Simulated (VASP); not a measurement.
Wanted: the native input for a VASP 6.6.1 run.

```
Task                   : single point
Functional             : r2SCAN
Potentials or basis    : VASP PAW PBE potentials, release 64 (Co, O)
Cutoff                 : 660 eV
k mesh                 : 7 × 7 × 7
Occupations            : methfessel-paxton, width 0.3 eV
Spin                   : collinear spin, ferromagnetic start
Starting moments       : [3.2, 0.0] μB
Dipole correction      : no
Further INCAR settings : ALGO = Normal; EDIFF = 1e-06; NBANDS = 18
```

The system is CoO.

```
CELL_PARAMETERS angstrom
3.01440 0.00000 0.00000
1.50720 2.61054 0.00000
1.50720 0.87018 2.46124
ATOMIC_POSITIONS crystal
Co 0.00000 0.00000 0.00000
O 0.50000 0.50000 0.50000
```

One way to write it, as run:

POSCAR

```
CoO
1.0
    3.0143960000      0.0000000000      0.0000000000
    1.5071980000      2.6105435131      0.0000000000
    1.5071980000      0.8701811710      2.4612440276
Co O
1 1
Direct
    0.0000000000      0.0000000000      0.0000000000
    0.5000000000      0.5000000000      0.5000000000
```

INCAR.step1

```
SYSTEM = CoO
  ALGO = Normal
  EDIFF = 1E-5
  ENCUT = 660
  GGA = PE
  GGA_COMPAT = .FALSE.
  ISMEAR = 1
  ISPIN = 2
  LASPH = .TRUE.
  LCHARG = .FALSE.
  LMAXMIX = 4
  LREAL = .FALSE.
  LWAVE = .TRUE.
  MAGMOM = 3.2 0
  NBANDS = 18
  NELM = 200
  PREC = Accurate
  SIGMA = 0.3
```

INCAR.step2

```
SYSTEM = CoO
  ALGO = Normal
  EDIFF = 1E-6
  ENCUT = 660
  GGA_COMPAT = .FALSE.
  ISIF = 2
  ISMEAR = 1
  ISPIN = 2
  ISTART = 1
  LASPH = .TRUE.
  LCHARG = .TRUE.
  LELF = .TRUE.
  LMAXMIX = 4
  LMIXTAU = .TRUE.
  LORBIT = 11
  LREAL = .FALSE.
  LVHAR = .TRUE.
  LWAVE = .FALSE.
  MAGMOM = 3.2 0
  METAGGA = R2SCAN
  NBANDS = 18
  NELM = 200
  PREC = Accurate
  SIGMA = 0.3
```

KPOINTS

```
k-points
0
G
  7 7 7
  0 0 0
```

Potentials or basis: VASP PAW PBE potentials, release 64 (Co, O).

The run is started by

```bash
$ cat potpaw_PBE.64/Co/POTCAR potpaw_PBE.64/O/POTCAR > POTCAR
$ cp INCAR.step1 INCAR
$ mpirun -np 1 vasp_std > vasp.out
$ cp INCAR.step2 INCAR
$ mpirun -np 1 vasp_std > vasp.out
```

It gave:

The pressure is -7.4 GPa. The band gap on the k mesh is zero (filled and empty bands overlap), the net moment is 3.01 μB per cell and the site moments are Co +2.70; O +0.29 μB. The valence electrons inside the program's atomic spheres are Co 7.76; O 5.03.

Caveat: the k points lie up to 0.36 Å⁻¹ apart, too coarse for converged energies and pressures of a metal; the PAW data sets were made with another functional, which shifts forces and pressure a little; a cell with one magnetic atom can't hold antiferromagnetic order, which such compounds often take; semilocal functionals often make such compounds metallic where correlation or magnetic order opens a gap, which also shifts bond lengths.

It took 110 s on 1 thread of Intel Xeon 8481C (shared host), peak memory 0.19 GiB.
